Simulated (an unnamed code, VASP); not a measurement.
**HfBi2O2: VASP beside the unnamed code**

```
Hf Bi O
1.0
     3.24965    0.00000    0.00000
    -1.62483    2.81428    0.00000
     0.00000    0.00000   11.53987
Hf Bi O
1 2 2
Direct
  0.33333 0.66667 0.50000
  0.00000 0.00000 0.87219
  0.00000 0.00000 0.12781
  0.66667 0.33333 0.39913
  0.66667 0.33333 0.60087
```

Alike in both runs: functional PBE; k mesh 6 × 6 × 2; occupations gaussian, width 0.1 eV; no spin polarisation.

The unnamed code relaxed the structure, and its values are those at the end. VASP's run is a single point on that final structure, the one shown.

|  | VASP | unnamed code |
| --- | --- | --- |
| version | VASP 6.6.1 | unnamed code |
| potentials or method | VASP PAW PBE potentials, release 64 (Hf_pv, Bi_d, O) | scalar-relativistic, plane waves, PAW |
| plane-wave cutoff (eV) | 520 | 420 |
| valence electrons in the cell | 52 | 68 |

The unnamed code gave:

| Item | Value |
| --- | --- |
| gap on the k mesh at the Fermi level (eV) | none |
| pressure (GPa) | 0.0 |
| rms of the force components (eV/Å) | 0.002 |

Task: Which values does VASP return?

Result: gap on the k mesh at the Fermi level (eV): none; pressure (GPa): -0.7; rms of the force components (eV/Å): 0.045.

A gap of «none» marks a metal or a gap that the smearing closes. With one functional, cell and mesh, what is left measures potentials, basis and numerics. VASP's potentials hold 52 valence electrons a cell and the unnamed code's 68, so a difference there can come from the potentials and not from the codes.

The k mesh is coarse, so the values compare programs but aren't converged. Spin-orbit coupling is off throughout.

Run times:

- unnamed code: 71 s of wall time on 1 thread of an Intel Xeon 6975P-C (Granite Rapids), started by `dft run input.yaml --threads 1 --pin off --max-ram 2560MiB --backend cpu --events-out ev --progress --plain --runs-dir out`.

Each run was timed once on a host shared with other jobs, which can slow it. The unnamed code's time covers its whole relaxation, of 21 steps. The unnamed code was a development build.
